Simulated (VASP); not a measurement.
# Hf (R-3m) in VASP: further runs

Hf is run at these levels: PBE; tasks: electric field gradients.

Program: VASP 6.6.1. These are calculated values, not measurements. Logs are shortened: lines on timing, memory, paths and dates and some standing lists are left out, and cuts for length are marked.

## (1) The cell of the first run

Symmetry: R-3m, No. 166, trigonal system. Conventional cell: a = 4.089 Å, b = 4.089 Å, c = 5.160 Å, α = 90.00°, β = 90.00°, γ = 120.00°. Hf (site symmetry -3m) has 6 Hf at 2.92 Å within 3.8 Å.

## (2) Electric field gradients, PBE (equal xy, yz and zx shear strains of +2 %)

The input, INCAR:

```
ALGO = Normal
EDIFF = 1E-8
ENCUT = 520
GGA = PE
ISIF = 2
ISMEAR = -1
LASPH = T
LCHARG = F
LEFG = T
LREAL = F
LWAVE = F
NBANDS = 11
NELM = 60
PREC = Accurate
SIGMA = 0.03
```

The input, KPOINTS:

```
k-points
0
Gamma
  12 12 12
```

The input, POSCAR:

```
Hf
1.0
    2.9204338382      0.0292043384      0.0292043384
    0.0292043384      2.9204338382      0.0292043384
    0.0292043384      0.0292043384      2.9204338382
Hf
1
Direct
    0.0000000000      0.0000000000      0.0000000000
```

Potentials or basis: VASP PAW PBE potentials, release 64 (Hf_pv).

On the command line:

```console
$ cat potpaw_PBE.64/Hf_pv/POTCAR > POTCAR
$ mpirun -np 1 vasp_std > vasp.out
```

OUTCAR:

```text
EDIFF = 1E-8
   ENCUT = 520
   GGA = PE
   ISIF = 2
   ISMEAR = -1
   LASPH = T
   LREAL = F
   NELM = 60
   PREC = Accurate

 ion  position               nearest neighbor table
   1  0.000  0.000  0.000-

  LATTYP: Found a trigonal (rhomboedric) cell.
 ALAT       =     2.9207258670
 COS(alpha) =     0.0200959808

  Lattice vectors:

 A1 = (   2.9204338382,   0.0292043384,   0.0292043384)
 A2 = (   0.0292043384,   2.9204338382,   0.0292043384)
 A3 = (   0.0292043384,   0.0292043384,   2.9204338382)

Analysis of symmetry for initial positions (statically):
=====================================================================
 Subroutine PRICEL returns:
 Original cell was already a primitive cell.

 Routine SETGRP: Setting up the symmetry group for a
 trigonal (rhombohedral) supercell.

 Subroutine GETGRP returns: Found 12 space group operations
 (whereof 12 operations were pure point group operations)
 out of a pool of 12 trial point group operations.

The static configuration has the point symmetry D_3d.

Analysis of symmetry for dynamics (positions and initial velocities):
=====================================================================
 Subroutine PRICEL returns:
 Original cell was already a primitive cell.

 Routine SETGRP: Setting up the symmetry group for a
 trigonal (rhombohedral) supercell.

 Subroutine GETGRP returns: Found 12 space group operations
 (whereof 12 operations were pure point group operations)
 out of a pool of 12 trial point group operations.

The dynamic configuration has the point symmetry D_3d.

 Subroutine INISYM returns: Found 12 space group operations
 (whereof 12 operations are pure point group operations),
 and found     1 'primitive' translations

----------------------------------------------------------------------------------------

                                     Primitive cell

  volume of cell :      24.9008

  direct lattice vectors                    reciprocal lattice vectors
     2.920433838  0.029204338  0.029204338     0.342482698 -0.003390918 -0.003390918
     0.029204338  2.920433838  0.029204338    -0.003390918  0.342482698 -0.003390918
     0.029204338  0.029204338  2.920433838    -0.003390918 -0.003390918  0.342482698

  length of vectors
     2.920725867  2.920725867  2.920725867     0.342516269  0.342516269  0.342516269

  position of ions in fractional coordinates (direct lattice)
     0.000000000  0.000000000  0.000000000

  ion indices of the primitive-cell ions
   primitive index   ion index
                 1           1

----------------------------------------------------------------------------------------

 KPOINTS: k-points

Automatic generation of k-mesh.
 Grid dimensions read from file:
 generate k-points for:   12   12   12

 Generating k-lattice:

  Cartesian coordinates                     Fractional coordinates (reciprocal lattice)
     0.028540225 -0.000282576 -0.000282576     0.083333333  0.000000000  0.000000000
    -0.000282576  0.028540225 -0.000282576     0.000000000  0.083333333  0.000000000
    -0.000282576 -0.000282576  0.028540225     0.000000000  0.000000000  0.083333333

  Length of vectors
     0.028543022  0.028543022  0.028543022

  Shift w.r.t. Gamma in fractional coordinates (k-lattice)
     0.000000000  0.000000000  0.000000000

 Subroutine IBZKPT returns following result:
 ===========================================

 Found    189 irreducible k-points:

 Following reciprocal coordinates:
            Coordinates               Weight
  0.000000  0.000000  0.000000      1.000000
  0.083333 -0.000000 -0.000000      6.000000
  0.166667 -0.000000 -0.000000      6.000000
  0.250000 -0.000000 -0.000000      6.000000
  0.333333  0.000000  0.000000      6.000000
  0.416667 -0.000000 -0.000000      6.000000
[... 16 lines left out ...]
  0.500000  0.166667 -0.000000     12.000000
 -0.416667  0.166667  0.000000     12.000000
 [... further k-points ...]
   k-points           NKPTS =    189   k-points in BZ     NKDIM =    189   number of bands    NBANDS=     11
   number of dos      NEDOS =    301   number of ions     NIONS =      1
   total plane-waves  NPLWV =  13824
   dimension x,y,z NGX =    24 NGY =   24 NGZ =   24
   dimension x,y,z NGXF=    48 NGYF=   48 NGZF=   48
   ions per type =               1
   NGX,Y,Z   is equivalent  to a cutoff of  13.66, 13.66, 13.66 a.u.
   NGXF,Y,Z  is equivalent  to a cutoff of  27.32, 27.32, 27.32 a.u.
 SYSTEM =  unknown system
   PREC   = accura    normal or accurate (medium, high low for compatibility)
   ISTART =      0    job   : 0-new  1-cont  2-samecut
   ICHARG =      2    charge: 1-file 2-atom 10-const
   ISPIN  =      1    spin polarized calculation?
   LNONCOLLINEAR =      F non collinear calculations
   LSORBIT =      F    spin-orbit coupling
   LASPH  =      T    aspherical Exc in radial PAW
   ENCUT  =  520.0 eV  38.22 Ry    6.18 a.u.   5.43  5.43  5.43*2*pi/ulx,y,z
   NELM   =     60;   NELMIN=  2; NELMDL= -5     # of ELM steps
   EDIFF  = 0.1E-07   stopping-criterion for ELM
   LREAL  =      F    real-space projection
   EDIFFG = 0.1E-06   stopping-criterion for IOM
   NSW    =      0    number of steps for IOM
   IBRION =     -1    ionic relax: 0-MD 1-quasi-New 2-CG
   NFREE  =      0    steps in history (QN), initial steepest desc. (CG)
   ISIF   =      2    stress and relaxation
   ISYM   =      2    0-nonsym 1-usesym 2-fastsym
   POTIM  = 0.5000    time-step for ionic-motion
   TEBEG  =    0.0;   TEEND  =   0.0 temperature during run
   PSTRESS=    0.0 pullay stress
   NELECT =      10.0000    total number of electrons
   NUPDOWN=      -1.0000    fix difference up-down
   EMIN   =  10.00;   EMAX   =-10.00  energy-range for DOS
   EFERMI =   0.00;   METHOD = LEGACY
   ISMEAR =    -1;   SIGMA  =   0.03  broadening in eV -4-tet -1-fermi 0-gaus
   EFERMI_NEDOS =   21; number of points for ismear=-14 and -15
   IALGO  =     38    algorithm
   IMIX   =      4    mixing-type and parameters
     AMIX     =   0.40;   BMIX     =  1.00
     AMIX_MAG =   1.60;   BMIX_MAG =  1.00
  volume/ion in A,a.u.               =      24.90       168.04
  Fermi-wavevector in a.u.,A,eV,Ry     =   1.207825  2.282458 19.848733  1.458841
  Thomas-Fermi vector in A             =   2.343451
   LORBIT       =      0    0 simple, 1 ext, 2 COOP (PROOUT), +10 PAW based schemes
   GGA     = PE    functional components
   LHFCALC =     F    Hartree Fock is set to
   AEXX    =    0.0000 exact exchange contribution
   IVDW    =     0    specifies the selected vdW correction
   LEPSILON=     F    determine dielectric tensor
   LRPA    =     F    only Hartree local field effects (RPA)
 non-spin polarized calculation
  energy-cutoff  :      520.00
  volume of cell :       24.90
 maximum number of plane-waves:       691
 NGX is ok and might be reduce to    24
   NGX = 11   NGY = 11   NGZ = 11

 number of electron      10.0000003 magnetization

 Free energy of the ion-electron system (eV)
  ---------------------------------------------------
  ext. energy  EPLUGINS =         0.00000000
  ---------------------------------------------------
  free energy    TOTEN  =        -8.85045590 eV

  energy without entropy =       -8.84657329  energy(sigma->0) =       -8.84851460

 E-fermi :   3.7892     XC(G=0): -10.7109

 val. band max:        3.7887606789   @ k =  -0.2500  -0.3333   0.1667
 cond. band min:       3.7967259531   @ k =  -0.3333   0.4167   0.3333
 fundamental gap:      0.0079652742
 Fermi energy:         3.7891905361

 k-point     1 :       0.0000    0.0000    0.0000
  band No.  band energies     occupation
      1     -26.2441      2.00000
      2     -26.2441      2.00000
      3     -26.2146      2.00000
      4      -2.6909      2.00000
      5       2.3789      2.00000
      6       2.3789      2.00000
      7      10.1546      0.00000
      8      10.1546      0.00000
      9      10.2179      0.00000
     10      16.3405      0.00000
     11      16.6663      0.00000

 k-point     2 :       0.0833   -0.0000   -0.0000
  band No.  band energies     occupation
      1     -26.3009      2.00000
      2     -26.2387      2.00000
      3     -26.2169      2.00000
      4      -2.5105      2.00000
      5       2.4312      2.00000
      6       2.5440      2.00000
      7       9.7944      0.00000
      8       9.8359      0.00000
      9      10.2012      0.00000
     10      15.6122      0.00000
     11      16.8287      0.00000
[... 295 lines left out ...]
 k-point    24 :      -0.4167    0.1667    0.0000
  band No.  band energies     occupation
      1     -27.0504      2.00000
      2     -26.3867      2.00000
      3     -26.1399      2.00000
      4       0.9913      2.00000
      5       3.1285      2.00000
      6       3.9789      0.00358
      7       7.0336      0.00000
      8       7.1536      0.00000
      9       9.5277      0.00000
     10      13.0362      0.00000
     11      16.8228      0.00000

 [... further k-points ...]

------------------------ aborting loop because EDIFF is reached ----------------------------------------

  FORCE on cell =-STRESS in cart. coord.  units (eV):
  Direction    XX          YY          ZZ          XY          YZ          ZX
  --------------------------------------------------------------------------------------
  -------------------------------------------------------------------------------------
  Total       -0.0616303     -0.0616303     -0.0616303      0.1413319      0.1413319      0.1413319
  in kB       -3.9654491     -3.9654491     -3.9654491      9.0936448      9.0936448      9.0936448
  external PRESSURE =      -3.9654491 kB  Pullay stress =       0.0000000 kB

 VOLUME and BASIS-vectors are now :
 -----------------------------------------------------------------------------
  energy-cutoff  :      520.00
  volume of cell :       24.90
      direct lattice vectors                 reciprocal lattice vectors
     2.920433838  0.029204338  0.029204338     0.342482698 -0.003390918 -0.003390918
     0.029204338  2.920433838  0.029204338    -0.003390918  0.342482698 -0.003390918
     0.029204338  0.029204338  2.920433838    -0.003390918 -0.003390918  0.342482698

 POSITION                                       TOTAL-FORCE (eV/Angst)
 -----------------------------------------------------------------------------------
      0.00000      0.00000      0.00000         0.000000     -0.000000      0.000000
 -----------------------------------------------------------------------------------
    total drift:                                0.000000      0.000000      0.000000

  FREE ENERGIE OF THE ION-ELECTRON SYSTEM (eV)
  ---------------------------------------------------
  free  energy   TOTEN  =        -8.8504559003 eV

  energy  without entropy=       -8.8465732903  energy(sigma->0) =       -8.84851460

 Electric field gradients (V/A^2)
---------------------------------------------------------------------
 ion       V_xx      V_yy      V_zz      V_xy      V_xz      V_yz
---------------------------------------------------------------------
   1      -0.000    -0.000     0.000     5.763     5.763     5.763
---------------------------------------------------------------------

 Electric field gradients after diagonalization (V/A^2)
 (convention: |V_zz| > |V_xx| > |V_yy|)
----------------------------------------------------------------------
 ion       V_xx      V_yy      V_zz     asymmetry (V_yy - V_xx)/ V_zz
----------------------------------------------------------------------
   1      -5.763    -5.763    11.525       0.000
----------------------------------------------------------------------

           NMR quadrupolar parameters

 Cq : quadrupolar parameter    Cq=e*Q*V_zz/h
 eta: asymmetry parameters     (V_yy - V_xx)/ V_zz
 Q  : nuclear electric quadrupole moment in mb (millibarn)
----------------------------------------------------------------------
 ion       Cq(MHz)       eta       Q (mb)
----------------------------------------------------------------------
   1       0.028       0.000       1.000
----------------------------------------------------------------------
```

Wall time 64 s (1 thread of Intel Xeon 8259CL, shared host); peak memory 0.18 GiB.

Results:

| Item | Value |
| --- | --- |
| Free energy | -8.8505 eV |
| Pressure | -0.4 GPa |
| Band gap on the k mesh | zero (band 5 reaches 4.72 eV, above the bottom of band 6 at 2.38 eV) |

Levels at points of the mesh, in eV from the Fermi level:
```tsv
k point	band 3	band 4	band 5	band 6	band 7	band 8
(0.00, 0.00, 0.00)	-30.00	-6.48	-1.41	-1.41	6.37	6.37
(0.50, 0.00, 0.00)	-29.93	-3.16	-0.53	-0.11	3.01	3.07
(0.50, 0.50, 0.00)	-29.87	-2.81	-0.65	3.71	3.80	4.19
(0.50, 0.50, 0.50)	-30.68	-1.43	-1.18	-1.18	6.87	8.83
```

Electric field gradients, principal values (V/Å²):
| atom | least | middle | greatest (by size) |
| --- | --- | --- | --- |
| 1 Hf | -5.763 | -5.763 | 11.525 |

Caveat: the cell differs from its parent crystal (equal xy, yz and zx shear strains of +2 %); without QUAD_EFG the Cq values of the log hold for a quadrupole moment of 1 mb, not for the nuclei; spin-orbit coupling is left out, which moves the levels of the heavy elements.

## (3) Electric field gradients, PBE (equal xy, yz and zx shear strains of +2 %)

The input, INCAR:

```
SYSTEM = Hf
PREC = Accurate ; ENCUT = 520
EDIFF = 1E-8 ; ISMEAR = -1
SIGMA = 0.03 ; LREAL = .FALSE.
LASPH = .TRUE. ; NELM = 80
ALGO = Normal ; ISIF = 2
LWAVE = .FALSE. ; LCHARG = .FALSE.
GGA = PE ; LEFG = .TRUE.
NBANDS = 11
```

The input, KPOINTS:

```
Automatic mesh
0
G
  12 12 12
  0 0 0
```

POSCAR is that of step 2.

Potentials or basis: VASP PAW PBE potentials, release 64 (Hf_pv).

On the command line:

```console
$ cat potpaw_PBE.64/Hf_pv/POTCAR > POTCAR
$ mpirun -np 1 vasp_std > vasp.out
```

OUTCAR:

```text
SYSTEM = Hf
   PREC = Accurate
   ENCUT = 520
   EDIFF = 1E-8
   ISMEAR = -1
   LREAL = .FALSE.
   LASPH = .TRUE.
   NELM = 80
   ISIF = 2
   GGA = PE

 ion  position               nearest neighbor table
   1  0.000  0.000  0.000-

  LATTYP: Found a trigonal (rhomboedric) cell.
 ALAT       =     2.9207258670
 COS(alpha) =     0.0200959808

  Lattice vectors:

 A1 = (   2.9204338382,   0.0292043384,   0.0292043384)
[... 543 lines left out ...]
    total drift:                                0.000000      0.000000      0.000000

  FREE ENERGIE OF THE ION-ELECTRON SYSTEM (eV)
  ---------------------------------------------------
  free  energy   TOTEN  =        -8.8504559003 eV

  energy  without entropy=       -8.8465732903  energy(sigma->0) =       -8.84851460

 Electric field gradients (V/A^2)
---------------------------------------------------------------------
 ion       V_xx      V_yy      V_zz      V_xy      V_xz      V_yz
---------------------------------------------------------------------
   1      -0.000    -0.000     0.000     5.763     5.763     5.763
---------------------------------------------------------------------

 Electric field gradients after diagonalization (V/A^2)
 (convention: |V_zz| > |V_xx| > |V_yy|)
----------------------------------------------------------------------
 ion       V_xx      V_yy      V_zz     asymmetry (V_yy - V_xx)/ V_zz
----------------------------------------------------------------------
   1      -5.763    -5.763    11.525       0.000
----------------------------------------------------------------------

           NMR quadrupolar parameters

 Cq : quadrupolar parameter    Cq=e*Q*V_zz/h
 eta: asymmetry parameters     (V_yy - V_xx)/ V_zz
 Q  : nuclear electric quadrupole moment in mb (millibarn)
----------------------------------------------------------------------
 ion       Cq(MHz)       eta       Q (mb)
----------------------------------------------------------------------
   1       0.028       0.000       1.000
----------------------------------------------------------------------
```

OSZICAR:

```text
N       E                     dE             d eps       ncg     rms          rms(c)
DAV:   1     0.144795853980E+02    0.14480E+02   -0.56995E+03  4190   0.829E+02
DAV:   2    -0.857949015739E+01   -0.23059E+02   -0.22208E+02  5248   0.155E+02
DAV:   3    -0.911868577184E+01   -0.53920E+00   -0.52787E+00  5133   0.158E+01
DAV:   4    -0.912165856982E+01   -0.29728E-02   -0.29722E-02  4848   0.144E+00
DAV:   5    -0.912168111540E+01   -0.22546E-04   -0.22545E-04  5331   0.110E-01    0.324E+01
DAV:   6    -0.890791541230E+01    0.21377E+00   -0.21612E-01  4653   0.310E+00    0.192E+01
DAV:   7    -0.885481274234E+01    0.53103E-01   -0.28051E-01  4973   0.344E+00    0.122E+00
DAV:   8    -0.885039328554E+01    0.44195E-02   -0.23206E-02  4751   0.100E+00    0.126E-01
DAV:   9    -0.885045004390E+01   -0.56758E-04   -0.49142E-04  5152   0.168E-01    0.665E-02
DAV:  10    -0.885045797737E+01   -0.79335E-05   -0.34095E-05  4822   0.448E-02    0.480E-02
DAV:  11    -0.885045592343E+01    0.20539E-05   -0.84211E-06  5061   0.202E-02    0.264E-03
DAV:  12    -0.885045591870E+01    0.47258E-08   -0.12800E-07  5054   0.321E-03    0.440E-04
DAV:  13    -0.885045589780E+01    0.20896E-07   -0.48742E-09  3758   0.579E-04    0.712E-05
DAV:  14    -0.885045590026E+01   -0.24521E-08   -0.31411E-10  3150   0.169E-04
   1 F= -.88504559E+01 E0= -.88485146E+01  d E =-.388261E-02
```

stdout:

```text
POSCAR found type information on POSCAR Hf
 POSCAR found :  1 types and       1 ions
 scaLAPACK will be used
 LDA part: xc-table for (Slater+PW92), standard interpolation
 POSCAR, INCAR and KPOINTS ok, starting setup
 FFT: planning ... GRIDC
 FFT: planning ... GRID_SOFT
 FFT: planning ... GRID
 WAVECAR not read
 entering main loop
ion   1
```

Run time: 59 s. Hardware: 1 thread of Intel Xeon 8259CL, shared host; peak memory 0.18 GiB.

Results:

- Free energy: -8.8505 eV
- Pressure: -0.4 GPa
- Band gap on the k mesh: zero (band 5 reaches 4.72 eV, above the bottom of band 6 at 2.38 eV)

Levels at points of the mesh, in eV from the Fermi level:
| k point | band 1 | band 2 | band 3 | band 4 | band 5 | band 6 | band 7 | band 8 | band 9 | band 10 |
| --- | --- | --- | --- | --- | --- | --- | --- | --- | --- | --- |
| (0.00, 0.00, 0.00) | -30.03 | -30.03 | -30.00 | -6.48 | -1.41 | -1.41 | 6.37 | 6.37 | 6.43 | 12.55 |
| (0.50, 0.00, 0.00) | -30.93 | -29.95 | -29.93 | -3.16 | -0.53 | -0.11 | 3.01 | 3.07 | 6.75 | 9.45 |
| (0.50, 0.50, 0.00) | -30.81 | -30.79 | -29.87 | -2.81 | -0.65 | 3.71 | 3.80 | 4.19 | 4.55 | 8.58 |
| (0.50, 0.50, 0.50) | -30.71 | -30.68 | -30.68 | -1.43 | -1.18 | -1.18 | 6.87 | 8.83 | 8.83 | 9.41 |

Electric field gradients, principal values (V/Å²):
```tsv
atom	least	middle	greatest (by size)
1 Hf	-5.763	-5.763	11.525
```

Caveat: the cell differs from its parent crystal (equal xy, yz and zx shear strains of +2 %); without QUAD_EFG the Cq values of the log hold for a quadrupole moment of 1 mb, not for the nuclei; spin-orbit coupling is left out, which moves the levels of the heavy elements.
